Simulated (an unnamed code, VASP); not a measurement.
# CaO: VASP beside the unnamed code

The input POSCAR:

```
CaO
1.0
    0.0000000000      2.4150000000      2.4150000000
    2.4150000000      0.0000000000      2.4150000000
    2.4150000000      2.4150000000      0.0000000000
Ca O
1 1
Direct
    0.0000000000      0.0000000000      0.0000000000
    0.5000000000      0.5000000000      0.5000000000
```

File INCAR.step1:

```
PREC = Accurate
ENCUT = 520
EDIFF = 1E-5
ISMEAR = -1
SIGMA = 0.02
LREAL = F
LASPH = T
NELM = 100
ALGO = Normal
ISIF = 2
LWAVE = T
LCHARG = F
NBANDS = 15
GGA = PE
```

INCAR.step2

```
PREC = Accurate
ENCUT = 520
EDIFF = 1E-6
ISMEAR = -1
SIGMA = 0.02
LREAL = F
LASPH = T
NELM = 100
ALGO = Normal
ISIF = 2
LWAVE = F
LCHARG = F
GGA = PE
LHFCALC = T
HFSCREEN = 0.2079
PRECFOCK = Normal
NBANDS = 15
ISTART = 1
```

KPOINTS

```
regular mesh
0
Gamma
  6 6 6
```

Input for the unnamed code:

```yaml
crystal:
  lattice:
    - [0, 2.415, 2.415]
    - [2.415, 0, 2.415]
    - [2.415, 2.415, 0]
  atoms:
    - { symbol: Ca, position: [0, 0, 0] }
    - { symbol: O, position: [0.5, 0.5, 0.5] }
kpoints:
  mp_grid: { grid: [6, 6, 6] }
hamiltonian:
  xc: hse06
  pseudopotentials:
    kind: paw
    paw:
      Ca: "pseudopotentials/pbe/paw/dft_paw_generated_hard_1/Ca.paw"
      O: "pseudopotentials/pbe/paw/dft_paw_generated_hard_1/O.paw"
scf:
  occupations: { method: fermi_dirac, width: 0.02 }
  convergence: { dr2_threshold: "1e-10 eV" }
  exx: { energy_threshold: "2e-8 eV", singularity: regularized }
  n_bands: 24
output:
  forces: true
  stress: true
  eigenvalues: true
```

Alike in both runs: task single point; functional HSE06; k mesh 6 × 6 × 6; occupations fermi-dirac, width 0.02 eV; no spin polarisation.

```csv
,VASP,unnamed code
version,VASP 6.6.1,unnamed-code development build
potentials or method,"VASP PAW PBE potentials, release 64 (Ca_sv, O), cutoff 520 eV","plane waves, PAW datasets (generated hard set"
valence electrons in the cell,16,16
```

The unnamed code gave:

| Item | Value |
| --- | --- |
| gap on the k mesh at the Fermi level (eV) | 5.31 |

**Question.** Estimate VASP's values.

**Answer.** gap on the k mesh at the Fermi level (eV): 5.30.

The functional is the same, so the differences come from potentials, cutoffs and numerics.

The command was `mpirun -np 1 vasp_std > vasp.out`.
